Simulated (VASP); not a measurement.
# Hf3Si5O16 (a cell with a defect) in VASP: a series of runs

Hf3Si5O16 (a cell with a defect) is run at these levels: PBE, LDA; tasks: single point.

All numbers are computed with VASP 6.6.1; they aren't measurements. Logs are shortened: lines on timing, memory, paths and dates and some standing lists are left out, and cuts for length are marked.

### Step 1. The cell of the first run

The cell holds a defect, 24 atoms: a = 6.647 Å, b = 6.647 Å, c = 6.015 Å, α = 90.00°, β = 90.00°, γ = 90.00°.

### Step 2. Single point, PBE, collinear spin

INCAR reads:

```
SYSTEM = Hf3Si5O16
PREC = Accurate
ENCUT = 520
EDIFF = 1E-6
ISMEAR = -1
SIGMA = 0.01
LREAL = .FALSE.
LASPH = .TRUE.
NELM = 200
ALGO = Normal
ISIF = 2
LWAVE = .FALSE.
LCHARG = .FALSE.
ISPIN = 2
MAGMOM = 0 0 0 0 0 0 0 0 0.04 0.18 0.04 0.02 0.17 0.05 0.03 0.05 0.03 0.04 0.02 0.03 0.02 0.12 0.03 0.01
LORBIT = 11
NUPDOWN = 1.0
LMAXMIX = 4
GGA = PE
NELECT = 145.0
NBANDS = 95
GGA_COMPAT = .FALSE.
```

KPOINTS reads:

```
Automatic mesh
0
G
  1 1 1
  0 0 0
```

POSCAR reads:

```
Hf3Si5O16
1.0
    6.6465279248      0.0000000000      0.0000000000
    0.0000000000      6.6465279248      0.0000000000
    0.0000000000      0.0000000000      6.0147349639
Hf Si O
3 5 16
Direct
    0.0002740955      0.0027495899     -0.0073502492
    0.0344274226      0.5020836560      0.2273419004
    0.5037338341     -0.0083155934      0.7535653297
    0.5664404362      0.4479032411      0.4093662137
   -0.0408794373      0.5009631361      0.7405985940
    0.5122349918      0.0019633384      0.2526201348
    0.0075930430      0.0018257738      0.4926083703
    0.5070692283      0.5015520957     -0.0050884413
    0.0059450241      0.8191327575      0.3057269952
    0.4717729748      0.2993206697      0.8538060298
    0.1218819112      0.5079123331      0.5476855535
    0.6915076412      0.0058926309      0.0687125736
    0.3178883162      0.0144895388      0.0827223879
    0.7320946598      0.4936223976      0.6086270415
    0.0003343656      0.1888473498      0.3116512881
    0.4801294069      0.7053953257      0.8661138198
    0.3594298741      0.4945462867      0.2266811754
    0.8208923206      0.0010877932      0.6742805740
   -0.0110661958      0.6839377984      0.9226591717
    0.5218579485      0.1999829424      0.4304763168
   -0.0035431884      0.3182535103      0.9206345801
    0.5137874483      0.8226415723      0.4364465004
    0.1906147406      0.0020849764      0.6761199200
    0.7055542752      0.4892889655      0.1794012606
```

Potentials or basis: VASP PAW PBE potentials, release 64 (Hf_pv, Si, O).

Started as:

```
cat potpaw_PBE.64/Hf_pv/POTCAR potpaw_PBE.64/Si/POTCAR potpaw_PBE.64/O/POTCAR > POTCAR
mpirun -np 1 vasp_gam > vasp.out
```

OUTCAR:

```text
SYSTEM = Hf3Si5O16
   PREC = Accurate
   ENCUT = 520
   EDIFF = 1E-6
   ISMEAR = -1
   LREAL = .FALSE.
   LASPH = .TRUE.
   NELM = 200
   ISIF = 2
   ISPIN = 2
   LORBIT = 11
   NUPDOWN = 1.0
   GGA = PE
   NELECT = 145.0

 ion  position               nearest neighbor table
   1  0.000  0.003  0.993-  12 2.10  21 2.14  19 2.16  13 2.18   9 2.24  18 2.26  15 2.28  23 2.29
                             7 3.01   7 3.01   3 3.60   2 3.61   2 3.62   3 3.64
   2  0.034  0.502  0.227-  11 2.01  15 2.15  17 2.16   9 2.17  24 2.21  19 2.22  21 2.23   5 2.97
                             5 3.13   4 3.32   8 3.44   1 3.61   1 3.62
   3  0.504  0.992  0.754-  16 2.03  23 2.13  10 2.14  18 2.16  22 2.21  12 2.27  13 2.34  20 2.39
                             6 3.00   6 3.01   1 3.60   1 3.64
   4  0.566  0.448  0.409-  14 1.66  20 1.68  24 1.69  17 1.79  22 2.52   8 2.55   6 3.13   2 3.32

   5  0.959  0.501  0.741-  11 1.59  21 1.65  19 1.65  14 1.71   2 2.97   2 3.13
   6  0.512  0.002  0.253-  22 1.63  12 1.63  13 1.65  20 1.70   3 3.00   3 3.01   4 3.13
   7  0.008  0.002  0.493-  23 1.64  15 1.65  18 1.65   9 1.65   1 3.01   1 3.01
   8  0.507  0.502  0.995-  16 1.57  10 1.61  17 1.71  24 1.73   4 2.55   2 3.44
   9  0.006  0.819  0.306-   7 1.65   2 2.17   1 2.24
  10  0.472  0.299  0.854-   8 1.61   3 2.14
  11  0.122  0.508  0.548-   5 1.59   2 2.01
  12  0.692  0.006  0.069-   6 1.63   1 2.10   3 2.27
  13  0.318  0.014  0.083-   6 1.65   1 2.18   3 2.34
  14  0.732  0.494  0.609-   4 1.66   5 1.71
  15  0.000  0.189  0.312-   7 1.65   2 2.15   1 2.28
  16  0.480  0.705  0.866-   8 1.57   3 2.03
  17  0.359  0.495  0.227-   8 1.71   4 1.79   2 2.16
  18  0.821  0.001  0.674-   7 1.65   3 2.16   1 2.26
  19  0.989  0.684  0.923-   5 1.65   1 2.16   2 2.22
  20  0.522  0.200  0.430-   4 1.68   6 1.70   3 2.39
  21  0.996  0.318  0.921-   5 1.65   1 2.14   2 2.23
  22  0.514  0.823  0.436-   6 1.63   3 2.21   4 2.52
  23  0.191  0.002  0.676-   7 1.64   3 2.13   1 2.29
  24  0.706  0.489  0.179-   4 1.69   8 1.73   2 2.21

  LATTYP: Found a simple tetragonal cell.
 ALAT       =     6.6465279248
 C/A-ratio  =     0.9049439094

  Lattice vectors:

 A1 = (   6.6465279248,   0.0000000000,   0.0000000000)
 A2 = (   0.0000000000,   6.6465279248,   0.0000000000)
 A3 = (   0.0000000000,   0.0000000000,   6.0147349639)

Analysis of symmetry for initial positions (statically):
=====================================================================
 Subroutine PRICEL returns:
 Original cell was already a primitive cell.

 Routine SETGRP: Setting up the symmetry group for a
 simple tetragonal supercell.

 Subroutine GETGRP returns: Found  1 space group operations
 (whereof  1 operations were pure point group operations)
 out of a pool of 16 trial point group operations.

The static configuration has the point symmetry C_1 .

Analysis of symmetry for dynamics (positions and initial velocities):
=====================================================================
 Subroutine PRICEL returns:
 Original cell was already a primitive cell.

 Routine SETGRP: Setting up the symmetry group for a
 simple tetragonal supercell.

 Subroutine GETGRP returns: Found  1 space group operations
 (whereof  1 operations were pure point group operations)
 out of a pool of 16 trial point group operations.

The dynamic configuration has the point symmetry C_1 .

Analysis of structural, dynamic, and magnetic symmetry:
=====================================================================
 Subroutine PRICEL returns:
 Original cell was already a primitive cell.

 Routine SETGRP: Setting up the symmetry group for a
 simple tetragonal supercell.

 Subroutine GETGRP returns: Found  1 space group operations
 (whereof  1 operations were pure point group operations)
 out of a pool of 16 trial point group operations.

The overall configuration has the point symmetry C_1 .

 Subroutine INISYM returns: Found  1 space group operations
 (whereof  1 operations are pure point group operations),
 and found     1 'primitive' translations

----------------------------------------------------------------------------------------

                                     Primitive cell

  volume of cell :     265.7089

  direct lattice vectors                    reciprocal lattice vectors
     6.646527925  0.000000000  0.000000000     0.150454495  0.000000000  0.000000000
     0.000000000  6.646527925  0.000000000     0.000000000  0.150454495  0.000000000
     0.000000000  0.000000000  6.014734964     0.000000000  0.000000000  0.166258365

  length of vectors
     6.646527925  6.646527925  6.014734964     0.150454495  0.150454495  0.166258365

  position of ions in fractional coordinates (direct lattice)
     0.000274095  0.002749590  0.992649751
     0.034427423  0.502083656  0.227341900
     0.503733834  0.991684407  0.753565330
     0.566440436  0.447903241  0.409366214
     0.959120563  0.500963136  0.740598594
     0.512234992  0.001963338  0.252620135
[... 16 lines left out ...]
     0.190614741  0.002084976  0.676119920
     0.705554275  0.489288966  0.179401261

  ion indices of the primitive-cell ions
   primitive index   ion index
                 1           1
                 2           2
                 3           3
                 4           4
                 5           5
                 6           6
[... 16 lines left out ...]
                23          23
                24          24

----------------------------------------------------------------------------------------

 KPOINTS: Automatic mesh

Automatic generation of k-mesh.
 Grid dimensions read from file:
 generate k-points for:    1    1    1

 Generating k-lattice:

  Cartesian coordinates                     Fractional coordinates (reciprocal lattice)
     0.150454495  0.000000000  0.000000000     1.000000000  0.000000000  0.000000000
     0.000000000  0.150454495  0.000000000     0.000000000  1.000000000  0.000000000
     0.000000000  0.000000000  0.166258365     0.000000000  0.000000000  1.000000000

  Length of vectors
     0.150454495  0.150454495  0.166258365

  Shift w.r.t. Gamma in fractional coordinates (k-lattice)
     0.000000000  0.000000000  0.000000000

 Subroutine IBZKPT returns following result:
 ===========================================

 Found      1 irreducible k-points:

 Following reciprocal coordinates:
            Coordinates               Weight
  0.000000  0.000000  0.000000      1.000000
   k-points           NKPTS =      1   k-points in BZ     NKDIM =      1   number of bands    NBANDS=     95
   number of dos      NEDOS =    301   number of ions     NIONS =     24
   total plane-waves  NPLWV = 120000
   dimension x,y,z NGX =    50 NGY =   50 NGZ =   48
   dimension x,y,z NGXF=   100 NGYF=  100 NGZF=   96
   ions per type =               3   5  16
   NGX,Y,Z   is equivalent  to a cutoff of  12.51, 12.51, 13.27 a.u.
   NGXF,Y,Z  is equivalent  to a cutoff of  25.01, 25.01, 26.53 a.u.
 SYSTEM =  Hf3Si5O16
   PREC   = accura    normal or accurate (medium, high low for compatibility)
   ISTART =      0    job   : 0-new  1-cont  2-samecut
   ICHARG =      2    charge: 1-file 2-atom 10-const
   ISPIN  =      2    spin polarized calculation?
   LNONCOLLINEAR =      F non collinear calculations
   LSORBIT =      F    spin-orbit coupling
   LASPH  =      T    aspherical Exc in radial PAW
   ENCUT  =  520.0 eV  38.22 Ry    6.18 a.u.  12.36 12.36 11.18*2*pi/ulx,y,z
   NELM   =    200;   NELMIN=  2; NELMDL= -5     # of ELM steps
   EDIFF  = 0.1E-05   stopping-criterion for ELM
   LREAL  =      F    real-space projection
   EDIFFG = 0.1E-04   stopping-criterion for IOM
   NSW    =      0    number of steps for IOM
   IBRION =     -1    ionic relax: 0-MD 1-quasi-New 2-CG
   NFREE  =      0    steps in history (QN), initial steepest desc. (CG)
   ISIF   =      2    stress and relaxation
   ISYM   =      2    0-nonsym 1-usesym 2-fastsym
   POTIM  = 0.5000    time-step for ionic-motion
   TEBEG  =    0.0;   TEEND  =   0.0 temperature during run
   PSTRESS=    0.0 pullay stress
   NELECT =     145.0000    total number of electrons
   NUPDOWN=       1.0000    fix difference up-down
   EMIN   =  10.00;   EMAX   =-10.00  energy-range for DOS
   EFERMI =   0.00;   METHOD = LEGACY
   ISMEAR =    -1;   SIGMA  =   0.01  broadening in eV -4-tet -1-fermi 0-gaus
   EFERMI_NEDOS =   21; number of points for ismear=-14 and -15
   IALGO  =     38    algorithm
   IMIX   =      4    mixing-type and parameters
     AMIX     =   0.40;   BMIX     =  1.00
     AMIX_MAG =   1.60;   BMIX_MAG =  1.00
  volume/ion in A,a.u.               =      11.07        74.71
  Fermi-wavevector in a.u.,A,eV,Ry     =   1.337813  2.528100 24.350944  1.789744
  Thomas-Fermi vector in A             =   2.466332
   LORBIT       =     11    0 simple, 1 ext, 2 COOP (PROOUT), +10 PAW based schemes
   GGA     = PE    functional components
   LHFCALC =     F    Hartree Fock is set to
   AEXX    =    0.0000 exact exchange contribution
   IVDW    =     0    specifies the selected vdW correction
   LEPSILON=     F    determine dielectric tensor
   LRPA    =     F    only Hartree local field effects (RPA)
 spin polarized calculation
  energy-cutoff  :      520.00
  volume of cell :      265.71
 maximum number of plane-waves:      3592
 NGX is ok and might be reduce to    50
   NGX = 25   NGY = 25   NGZ = 23

 number of electron     144.9999983 magnetization       1.0000013

 Free energy of the ion-electron system (eV)
  ---------------------------------------------------
  ext. energy  EPLUGINS =         0.00000000
  ---------------------------------------------------
  free energy    TOTEN  =      -206.52204861 eV

  energy without entropy =     -206.52204749  energy(sigma->0) =     -206.52204805

 E-fermi :   3.2163     XC(G=0): -10.6770

 val. band max:        3.0924313790   @ k =   0.0000   0.0000   0.0000
 cond. band min:       3.3402482343   @ k =   0.0000   0.0000   0.0000
 fundamental gap:      0.2478168553
 Fermi energy:         3.3781118298

 spin component 1

 k-point     1 :       0.0000    0.0000    0.0000
  band No.  band energies     occupation
      1     -26.8534      1.00000
      2     -26.6361      1.00000
      3     -26.6088      1.00000
      4     -26.3468      1.00000
      5     -26.2717      1.00000
      6     -26.2665      1.00000
[... 76 lines left out ...]
     83       9.7987      0.00000
     84      10.0193      0.00000
 Fermi energy:         3.2163398367

 spin component 2

 k-point     1 :       0.0000    0.0000    0.0000
  band No.  band energies     occupation
      1     -26.8561      1.00000
      2     -26.6383      1.00000
      3     -26.6112      1.00000
      4     -26.3484      1.00000
      5     -26.2745      1.00000
      6     -26.2677      1.00000
[... 76 lines left out ...]
     83       9.8094      0.00000
     84      10.0311      0.00000
 [bands above 84 left out]

------------------------ aborting loop because EDIFF is reached ----------------------------------------

  FORCE on cell =-STRESS in cart. coord.  units (eV):
  Direction    XX          YY          ZZ          XY          YZ          ZX
  --------------------------------------------------------------------------------------
  -------------------------------------------------------------------------------------
  Total       -8.2036679    -16.0666791     -3.6952286     -0.5923682     -1.4590581    -10.5447867
  in kB      -49.4666489    -96.8791988    -22.2815668     -3.5718744     -8.7978592    -63.5831762
  external PRESSURE =     -56.2091382 kB  Pullay stress =       0.0000000 kB

 VOLUME and BASIS-vectors are now :
 -----------------------------------------------------------------------------
  energy-cutoff  :      520.00
  volume of cell :      265.71
      direct lattice vectors                 reciprocal lattice vectors
     6.646527925  0.000000000  0.000000000     0.150454495  0.000000000  0.000000000
     0.000000000  6.646527925  0.000000000     0.000000000  0.150454495  0.000000000
     0.000000000  0.000000000  6.014734964     0.000000000  0.000000000  0.166258365

 POSITION                                       TOTAL-FORCE (eV/Angst)
 -----------------------------------------------------------------------------------
      0.00182      0.01828      5.97053         0.305482     -0.016951      0.117723
      0.22882      3.33711      1.36740         0.000378      0.114674     -0.182159
      3.34808      6.59126      4.53250        -0.178112      0.044631      0.160146
      3.76486      2.97700      2.46223         0.251208     -0.031234      0.126042
      6.37482      3.32967      4.45450        -0.087157     -0.022222     -0.109256
      3.40458      0.01305      1.51944        -0.226300      0.053334     -0.216004
[... 16 lines left out ...]
      1.26693      0.01386      4.06668         0.192660      0.018522     -0.545845
      4.68949      3.25207      1.07905        -0.011743     -0.061038     -0.466894
 -----------------------------------------------------------------------------------
    total drift:                                0.000367     -0.000337     -0.000773

  FREE ENERGIE OF THE ION-ELECTRON SYSTEM (eV)
  ---------------------------------------------------
  free  energy   TOTEN  =      -206.5220486063 eV

  energy  without entropy=     -206.5220474932  energy(sigma->0) =     -206.52204805

 total charge

# of ion       s       p       d       tot
------------------------------------------
    1        0.257   6.599   1.265   8.121
    2        0.267   6.629   1.284   8.180
    3        0.261   6.588   1.308   8.157
    4        0.600   0.848   0.000   1.447
    5        0.647   0.962   0.000   1.609
    6        0.649   0.972   0.000   1.621
[... 16 lines left out ...]
   23        1.545   3.598   0.000   5.144
   24        1.546   3.663   0.000   5.209
--------------------------------------------------
tot         28.768  82.104   3.857 114.730

 magnetization (x)

# of ion       s       p       d       tot
------------------------------------------
    1       -0.001  -0.001  -0.003  -0.005
    2       -0.000  -0.001  -0.004  -0.006
    3       -0.001  -0.003  -0.008  -0.012
    4       -0.001  -0.002   0.000  -0.002
    5       -0.001  -0.002   0.000  -0.003
    6       -0.002  -0.004   0.000  -0.006
[... 16 lines left out ...]
   23        0.001   0.034   0.000   0.034
   24        0.000   0.007   0.000   0.007
--------------------------------------------------
tot          0.007   0.851  -0.015   0.843
```

It took 2.2 min on 1 thread of Intel Xeon 8481C, shared host; peak memory 0.42 GiB.

What came out:

- Free energy: -206.5220 eV
- Largest force: 0.616 eV/Å
- Net moment: 1.00 μB per cell
- Site moments: Hf -0.01; Si -0.00, -0.01 (each value once); O +0.04, +0.18, +0.03, +0.17, +0.05, +0.02, +0.12, +0.01 (each value once) μB
- Valence electrons inside the program's atomic spheres: Hf 8.12, 8.18, 8.16; Si 1.45, 1.61, 1.62, 1.60, 1.64; O 5.13, 5.09, 5.16, 5.17, 5.10, 5.14, 5.15, 5.19, 5.07, 5.21 (each value once)

Forces in eV/Å, atoms in the order of the input:
```
Hf   0.305 -0.017  0.118
Hf   0.000  0.115 -0.182
Hf  -0.178  0.045  0.160
Si   0.251 -0.031  0.126
Si  -0.087 -0.022 -0.109
Si  -0.226  0.053 -0.216
Si   0.004 -0.035  0.042
Si  -0.039 -0.324 -0.119
O   -0.103 -0.269  0.406
O    0.227 -0.074  0.203
O   -0.096 -0.025  0.110
O    0.312  0.024  0.531
O   -0.137 -0.095  0.530
O    0.038  0.007 -0.016
O   -0.051  0.286  0.523
O    0.005  0.268  0.252
O   -0.088  0.043  0.148
O   -0.160  0.011 -0.533
O   -0.171  0.375 -0.358
O    0.123  0.113 -0.102
O   -0.160 -0.393 -0.431
O    0.049 -0.013 -0.069
O    0.193  0.019 -0.546
O   -0.012 -0.061 -0.467
```

Caveat: the k points lie up to 1.04 Å⁻¹ apart, too coarse for converged energies, forces and pressures; the cell carries a net charge on a neutralising background, which shifts energy and pressure; the cell is charged against a uniform background, so pressure and absolute levels hang on convention; spin-orbit coupling is left out, which moves the levels of the heavy elements; the total moment is fixed, so each spin has its own Fermi level and the state may be an excited one.

### Step 3. Single point, LDA, collinear spin

INCAR reads:

```
SYSTEM = Hf3Si5O16
PREC     = Accurate       ! precision mode
ENCUT    = 520            ! plane-wave cutoff, eV
EDIFF    = 1E-6           ! SCF threshold, eV
ISMEAR   = -1             ! smearing method
SIGMA    = 0.01           ! smearing width, eV
LREAL    = .FALSE.        ! projectors in reciprocal space
LASPH    = .TRUE.         ! aspherical terms in the spheres
NELM     = 200            ! most SCF steps
ALGO     = Normal         ! electronic algorithm
ISIF     = 2              ! what is computed and relaxed
LWAVE    = .FALSE.        ! write WAVECAR
LCHARG   = .TRUE.         ! write CHGCAR
ISPIN    = 2              ! spin polarisation
MAGMOM   = 0 0 0 0 0 0 0 0 0.04 0.22 0.04 0.02 0.19 0.05 0.03 0.05 0.02 0.04 0 0.01 0.02 0.12 0.02 0 ! initial moments
LORBIT   = 11             ! projections on sites
NUPDOWN  = 1.0            ! fixed moment
LMAXMIX  = 4              ! l up to which the mixer works
LELF     = .TRUE.         ! ELF
LVHAR    = .TRUE.       
NBANDS   = 95             ! bands
NELECT   = 145.0        
GGA_COMPAT= .FALSE.
```

KPOINTS reads:

```
Automatic mesh
0
Gamma
  1 1 1
  0.25 0.25 0.25
```

POSCAR is that of step 2.

Potentials or basis: VASP PAW LDA potentials, release 64 (Hf_pv, Si, O).

Started as:

```
cat potpaw_LDA.64/Hf_pv/POTCAR potpaw_LDA.64/Si/POTCAR potpaw_LDA.64/O/POTCAR > POTCAR
mpirun -np 1 vasp_std > vasp.out
```

It took 6 min on 1 thread of Intel Xeon 8481C, shared host; peak memory 0.38 GiB.

The run converged. Its results:

```yaml
Free_energy: -228.4638 eV
Largest_force: 0.547 eV/Å
Net_moment: 1.00 μB per cell
Site_moments: Hf -0.01, -0.00 (each value once); Si -0.00, -0.01 (each value once); O +0.04, +0.21, +0.05, +0.02, +0.18, +0.07, +0.03, +0.01, +0.11, +0.00 (each value once) μB
Valence_electrons_inside_the_program's_atomic_spheres: Hf 8.18, 8.24, 8.20; Si 1.47, 1.63, 1.64, 1.65 (each value once); O 5.09, 5.05, 5.12, 5.13, 5.11, 5.15, 5.03, 5.10, 5.16 (each value once)
```

Forces in eV/Å, atoms in the order of the input:
```
Hf  -0.054  0.014  0.022
Hf  -0.065  0.040  0.041
Hf  -0.124  0.082  0.073
Si   0.119  0.020  0.112
Si  -0.129 -0.007  0.041
Si  -0.070  0.047  0.033
Si   0.012 -0.012 -0.007
Si  -0.005 -0.267 -0.041
O    0.039 -0.048 -0.203
O    0.140 -0.188  0.054
O   -0.341 -0.070 -0.422
O    0.099 -0.033 -0.283
O   -0.014 -0.119 -0.230
O    0.139 -0.067 -0.101
O    0.051  0.062 -0.227
O    0.082  0.387 -0.059
O    0.010 -0.006 -0.038
O   -0.049 -0.006  0.255
O    0.004  0.035  0.256
O    0.055 -0.118 -0.020
O   -0.010 -0.038  0.274
O    0.012  0.321  0.176
O    0.076 -0.007  0.219
O    0.023 -0.021  0.075
```

Caveat: the k points lie up to 0.52 Å⁻¹ apart; the cell carries a net charge on a neutralising background, which shifts energy and pressure; the cell is charged against a uniform background, so pressure and absolute levels hang on convention; spin-orbit coupling is left out, which moves the levels of the heavy elements; the total moment is fixed, so each spin has its own Fermi level and the state may be an excited one.

[end of part 1 of 2]
